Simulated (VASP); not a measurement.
Wanted: the native input for a VASP 6.6.1 run.

- Task: single point
- Functional: PBE
- Potentials or basis: VASP PAW PBE potentials, release 64 (Te)
- Cutoff: 400 eV
- k mesh: 9 × 9 × 6
- Occupations: fermi-dirac, width 0.1 eV
- Spin: no spin polarisation
- Dipole correction: no
- k mesh for the DOS: 14 × 14 × 9
- Occupations for the DOS: tetrahedron
- Further INCAR settings: ALGO = Normal; EDIFF = 1e-06

Crystal: Te.

```
Te
1.0
     4.47692    0.00000    0.00000
    -2.23846    3.87713    0.00000
     0.00000    0.00000    5.94880
Te
3
Direct
  0.73640 0.00000 0.33330
  0.00000 0.73640 0.66663
  0.26360 0.26360 0.99997
```

One way to write it, as run:

POSCAR

```
Te
1.0
    4.4769220100      0.0000000000      0.0000000000
   -2.2384610100      3.8771290000      0.0000000000
    0.0000000000      0.0000000000      5.9488005500
Te
3
Direct
    0.7364000000      0.0000000000      0.3333000000
    0.0000000000      0.7364000000      0.6666300000
    0.2636000000      0.2636000000      0.9999700000
```

INCAR.step1

```
SYSTEM = Te
  PREC = Accurate
  ENCUT = 400
  EDIFF = 1E-6
  ISMEAR = -1
  SIGMA = 0.1
  LREAL = .FALSE.
  LASPH = .TRUE.
  NELM = 120
  ALGO = Normal
  ISIF = 2
  LWAVE = .FALSE.
  LCHARG = .TRUE.
  GGA = PE
  NBANDS = 16
  GGA_COMPAT = .FALSE.
  NEDOS = 2001
  LORBIT = 11
```

KPOINTS.step1

```
regular mesh
0
G
  9 9 6
  0 0 0
```

INCAR.step2

```
SYSTEM = Te
  PREC = Accurate
  ENCUT = 400
  EDIFF = 1E-6
  ISMEAR = -5
  SIGMA = 0.1
  LREAL = .FALSE.
  LASPH = .TRUE.
  NELM = 120
  ALGO = Normal
  ISIF = 2
  LWAVE = .FALSE.
  LCHARG = .FALSE.
  GGA = PE
  LORBIT = 11
  NEDOS = 2001
  ICHARG = 11
  GGA_COMPAT = .FALSE.
```

KPOINTS.step2

```
regular mesh
0
G
  14 14 9
  0 0 0
```

Potentials or basis: VASP PAW PBE potentials, release 64 (Te).

Launch:

```bash
$ cat potpaw_PBE.64/Te/POTCAR > POTCAR
$ cp INCAR.step1 INCAR
$ cp KPOINTS.step1 KPOINTS
$ mpirun -np 1 vasp_std > vasp.out
$ cp INCAR.step2 INCAR
$ cp KPOINTS.step2 KPOINTS
$ mpirun -np 1 vasp_std > vasp.out
```

It gave:

* Valence electrons inside the program's atomic spheres: Te 3.29

Run time: 4.7 min on 1 thread of Intel(R) Xeon(R) Platinum 8375C CPU @ 2.90GHz (Ice Lake), on a shared host, peak memory 0.45 GiB.
